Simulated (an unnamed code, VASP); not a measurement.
**One calculation of AlN, two programs**

The input INCAR:

```
ALGO = Normal
EDIFF = 1E-7
EDIFFG = -0.05
ENCUT = 600
GGA = PS
GGA_COMPAT = False
IBRION = 2
ISIF = 3
ISMEAR = 0
LASPH = True
LCHARG = False
LREAL = False
LWAVE = False
NELM = 120
NELMIN = 4
NSW = 80
PREC = Accurate
SIGMA = 0.1
```

Contents of KPOINTS:

```
k-points
0
Gamma
  6 6 4
```

POSCAR

```
AlN
1.0
    3.5028847857      0.0000000000      0.0000000000
   -1.7514423928      3.0335872109      0.0000000000
    0.0000000000      0.0000000000      5.7507614063
Al N
2 2
Direct
    0.6666666667      0.3333333333      0.5002244459
    0.3333333333      0.6666666667      0.0002244459
    0.6666666667      0.3333333333      0.8747765541
    0.3333333333      0.6666666667      0.3747765541
```

Input for the unnamed code:

```yaml
crystal:
  lattice:
    - [3.5028847857, 0.0, 0.0]
    - [-1.7514423928, 3.0335872109, 0.0]
    - [0.0, 0.0, 5.7507614063]
  atoms:
    - { symbol: Al, position: [0.6666666667, 0.3333333333, 0.5002244459] }
    - { symbol: Al, position: [0.3333333333, 0.6666666667, 0.0002244459] }
    - { symbol: "N", position: [0.6666666667, 0.3333333333, 0.8747765541] }
    - { symbol: "N", position: [0.3333333333, 0.6666666667, 0.3747765541] }
basis:
  ecutwfc: 420
kpoints:
  mp_grid: { grid: [6, 6, 4] }
hamiltonian:
  xc: pbesol
scf:
  occupations: { method: gaussian, width: 0.1 }
output:
  forces: true
  stress: true
  eigenvalues: true
relax:
  adjacent_minimum: "off"
  f_tol: 0.05
  max_steps: 60
  cell: { stress_tol: 0.5 }
```

Alike in both runs: task relaxation of cell and atoms; functional PBEsol; k mesh 6 × 6 × 4; occupations gaussian, width 0.1 eV; no spin polarisation.

|  | VASP | unnamed code |
| --- | --- | --- |
| version | VASP 6.6.1 | unnamed code |
| potentials or method | VASP PAW PBE potentials, release 64 (Al, N), cutoff 600 eV | scalar-relativistic, plane waves, PAW |
| valence electrons in the cell | 16 | 16 |

|  | VASP | unnamed code | unnamed code less VASP |
| --- | --- | --- | --- |
| gap on the k mesh at the Fermi level, each at its own relaxed structure (eV) | 4.11 | 4.09 | -0.018 |
| relaxed volume (Å³/atom) | 10.46 | 10.46 | +0.003 |
| relaxed cell length with the largest relative difference (Å) | 4.981 | 4.983 | +0.0018 |

VASP's potentials were made for PBE, not for PBEsol.

Noted on VASP's run: the volume moved by over 15 %.

Cost of the runs:

- unnamed code: 15 s of wall time on 1 thread of an Intel Xeon Platinum 8259CL (Skylake/Cascade Lake), started by `dft run input.yaml --threads 1 --pin off --max-ram 2560MiB --backend cpu --events-out ev --progress --plain --runs-dir out`.

Each time is that of a single run on a host shared with other jobs, which can slow it. The unnamed code's time covers its whole relaxation, of 10 steps. The unnamed code was a development build.
